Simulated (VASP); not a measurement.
**Ti3Se: relaxation of cell and atoms with PBE**

Crystal: Ti3Se.

```xyz
8
Lattice="5.5808 0.0000 0.0000 -2.7904 4.8331 0.0000 0.0000 0.0000 4.7559" Properties=species:S:1:pos:R:3 pbc="T T T"
Ti    2.7904    3.2435    1.1890
Ti   -1.4138    4.0383    3.5670
Ti    1.3767    0.7948    1.1890
Ti    0.0000    1.5896    3.5670
Ti    4.2042    0.7948    1.1890
Ti    1.4138    4.0383    3.5670
Se    0.0000    3.2221    1.1890
Se    2.7904    1.6110    3.5670
```

| Item | Value |
| --- | --- |
| Program | VASP 6.6.1 |
| Task | relaxation of cell and atoms |
| Functional | PBE |
| Potentials or basis | VASP PAW PBE potentials, release 64 (Ti_sv, Se) |
| Cutoff | 600 eV |
| k mesh | 12 × 12 × 8 |
| Occupations | gaussian, width 0.1 eV |
| Spin | no spin polarisation |
| Dipole correction | no |
| Further INCAR settings | ALGO = Fast; EDIFF = 1e-06; IBRION = 2; EDIFFG = -0.01; NSW = 100; ISIF = 3 |

```yaml
Relaxed_volume: 15.99 Å³/atom
Relaxed_cell: a = 5.578 Å, b = 5.578 Å, c = 4.749 Å, α = 90.00°, β = 90.00°, γ = 120.00°
Space_group_after_relaxing_to_0.1_Å: P6_3/mmc (No. 194)
Energy_gained_by_relaxing: 0.0 meV/atom
Ionic_steps: 4
Pressure_after_relaxing: 0.0 GPa
Band_gap_on_the_k_mesh: zero (bands 42 and 43 overlap by 0.90 eV)
```

Forces on the atoms (eV/Å):
```
Ti   0.000 -0.002  0.000
Ti   0.002 -0.001  0.000
Ti   0.002  0.001  0.000
Ti   0.000  0.002  0.000
Ti  -0.002  0.001  0.000
Ti  -0.002 -0.001  0.000
Se   0.000  0.000  0.000
Se   0.000  0.000  0.000
```

Step by step:
```
step  energy change (eV)  largest force (eV/Å)  pressure (GPa)  volume (Å³)
   1              0.0000                0.0177           -0.25       128.28
   2             -0.0003                0.0113            0.13       127.82
   3             -0.0003                0.0155            0.04       127.95
   4             -0.0004                0.0023            0.02       127.96
```

Final structure:
```
Ti Se
1.0
     5.57775    0.00000    0.00000
    -2.78887    4.83047    0.00000
     0.00000    0.00000    4.74912
Ti Se
6 2
Cartesian
  2.7889 3.2403 1.1873
  -1.4117 4.0354 3.5618
  1.3771 0.7951 1.1873
  0.0000 1.5902 3.5618
  4.2006 0.7951 1.1873
  1.4117 4.0354 3.5618
  0.0000 3.2203 1.1873
  2.7889 1.6102 3.5618
```

Levels at points of the mesh, in eV from the Fermi level:
```tsv
k point	band 39	band 40	band 41	band 42	band 43	band 44	band 45	band 46
(0.00, 0.00, 0.00)	-1.60	-1.03	-0.91	-0.91	0.42	0.42	0.60	0.99
(0.50, 0.00, 0.00)	-0.76	-0.05	0.07	0.15	0.21	0.33	0.61	0.62
(0.00, 0.00, 0.50)	-0.94	-0.94	-0.60	-0.60	-0.60	-0.60	0.77	0.77
(0.50, 0.00, 0.50)	-0.56	-0.56	-0.14	-0.14	0.15	0.15	0.89	0.89
```

It took 54 min on 4 MPI ranks on Oxide Virtual Turin-like Processor, with other jobs on the host, peak memory 0.7 GiB a rank.
